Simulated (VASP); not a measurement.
MgSe: single point with PBE

Crystal: MgSe.

```
CELL_PARAMETERS angstrom
0.00000 2.97354 2.85460
2.97354 0.00000 2.85460
2.97354 2.97354 0.00000
ATOMIC_POSITIONS crystal
Mg 0.00000 0.00000 0.00000
Se 0.25000 0.25000 0.25000
```

This cell differs from its parent crystal: uniaxial z strain -4.0%.

- Program: VASP 6.6.1
- Task: single point
- Functional: PBE
- Potentials or basis: VASP PAW PBE potentials, release 64 (Mg, Se)
- Cutoff: 600 eV
- k mesh: 4 × 4 × 4
- Occupations: gaussian, width 0.01 eV
- Spin: no spin polarisation

| Item | Value |
| --- | --- |
| Pressure | 3.4 GPa |
| Band gap on the k mesh | 2.74 eV, direct |

Stress tensor (GPa, compression positive):
```
3.20 0.00 0.00
0.00 3.20 0.00
0.00 0.00 3.75
```

Levels at points of the mesh, in eV from the valence-band top:
| k point | band 2 | band 3 | band 4 | band 5 | band 6 | band 7 |
| --- | --- | --- | --- | --- | --- | --- |
| (0.00, 0.00, 0.00) | -0.10 | -0.10 | 0.00 | 2.74 | 7.13 | 7.13 |
| (0.50, 0.00, 0.00) | -3.42 | -0.56 | -0.35 | 4.26 | 6.72 | 7.13 |
| (0.50, 0.50, 0.00) | -3.00 | -1.37 | -1.37 | 3.26 | 4.66 | 11.30 |
| (0.50, 0.00, 0.50) | -3.20 | -1.18 | -1.15 | 3.35 | 4.97 | 10.85 |

It took 7.5 s on 1 thread of AMD EPYC 9R45 96-Core Processor (Zen 5), on a shared host, peak memory 0.17 GiB.

Caveat: the k points lie up to 0.46 Å⁻¹ apart; the cell differs from its parent crystal (uniaxial z strain -4.0%).
